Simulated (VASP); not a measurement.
Wanted: the native input for a VASP 6.6.1 run.

| Quantity | Value |
| --- | --- |
| Task | single point |
| Functional | PBE |
| Potentials or basis | VASP PAW PBE potentials, release 64 (Ba_sv, Tl_d, N) |
| Cutoff | 600 eV |
| k mesh | 3 × 3 × 3 |
| Occupations | gaussian, width 0.15 eV |
| Spin | no spin polarisation |
| Dipole correction | no |
| Further INCAR settings | ALGO = Normal; EDIFF = 1e-06; NBANDS = 37 |

The structure of BaTlN lies in POSCAR:

```
BaTlN
1.0
   -3.5052215583      3.6498283693      3.2751999820
    3.5052215583     -3.6498283693      3.2751999820
    3.5052215583      3.6498283693     -3.2751999820
Ba Tl N
2 2 2
Direct
    0.7454666853      0.9954666853      0.7500000000
    0.2545333147      0.0045333147      0.2500000000
    0.5000000000      0.5000000000      0.0000000000
    0.0000000000      0.5000000000      0.5000000000
    0.0000000000      0.0000000000      0.5000000000
    0.0000000000      0.5000000000      0.0000000000
```

The cell was generated, and may not be a known phase.

These files were run (other wordings do the same):

INCAR

```
  ALGO = Normal
  EDIFF = 1E-6
  ENCUT = 600
  GGA = PE
  GGA_COMPAT = F
  ISIF = 2
  ISMEAR = 0
  LASPH = T
  LCHARG = F
  LREAL = F
  LWAVE = F
  NBANDS = 37
  NELM = 120
  PREC = Accurate
  SIGMA = 0.15
```

KPOINTS

```
k-points
0
Gamma
  3 3 3
```

Potentials or basis: VASP PAW PBE potentials, release 64 (Ba_sv, Tl_d, N).

Launch:

```sh
$ cat potpaw_PBE.64/Ba_sv/POTCAR potpaw_PBE.64/Tl_d/POTCAR potpaw_PBE.64/N/POTCAR > POTCAR
$ mpirun -np 1 vasp_std > vasp.out
```

Results of the run:

```
Pressure               : 1.2 GPa
Largest force          : 0.482 eV/Å
Band gap on the k mesh : zero (bands 28 and 29 overlap by 0.27 eV)
```

Caveat: the k points lie up to 0.43 Å⁻¹ apart; spin-orbit coupling is left out, which moves the levels of the heavy elements.

It took 90 s on 1 thread of Intel Xeon 8481C, with other jobs on the host, peak memory 0.35 GiB.
